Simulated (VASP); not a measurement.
**PdSO: single point with r2SCAN**

The system is PdSO, a slab with vacuum.

```
Pd O S
1.0
     3.85819    0.00000    0.00000
    -1.92910    3.34129    0.00000
     0.00000    0.00000   29.56388
Pd O S
1 1 1
Direct
  0.33333 0.66667 0.30204
  0.66667 0.33333 0.33281
  0.66667 0.33333 0.27842
```

* Program: VASP 6.6.1
* Task: single point
* Functional: r2SCAN
* Potentials or basis: VASP PAW PBE potentials, release 64 (Pd, O, S)
* Cutoff: 520 eV
* k mesh: 12 × 12 × 1
* Occupations: fermi-dirac, width 0.02 eV
* Spin: no spin polarisation
* Dipole correction: yes
* Further INCAR settings: ALGO = Normal; EDIFF = 1e-07; NBANDS = 18

* Largest force: 0.074 eV/Å
* Band gap on the k mesh: zero (bands 11 and 12 overlap by 0.26 eV)

Forces in eV/Å, atoms in the order of the input:
```
Pd   0.000  0.000  0.029
O    0.000  0.000  0.045
S    0.000  0.000 -0.074
```

Levels at points of the mesh, in eV from the Fermi level:
| k point | band 8 | band 9 | band 10 | band 11 | band 12 | band 13 | band 14 | band 15 |
| --- | --- | --- | --- | --- | --- | --- | --- | --- |
| (0.00, 0.00, 0.00) | -3.17 | -1.94 | -1.94 | 0.30 | 0.48 | 0.48 | 2.97 | 3.85 |
| (0.50, 0.00, 0.00) | -3.59 | -3.21 | -2.83 | -1.78 | 0.17 | 2.23 | 5.05 | 6.02 |

Wall time 6.1 min on 1 thread of Intel(R) Xeon(R) 6975P-C (Granite Rapids), with other jobs on the host, peak memory 0.59 GiB.

Caveat: the PAW data sets were made with another functional, which shifts forces and pressure a little.
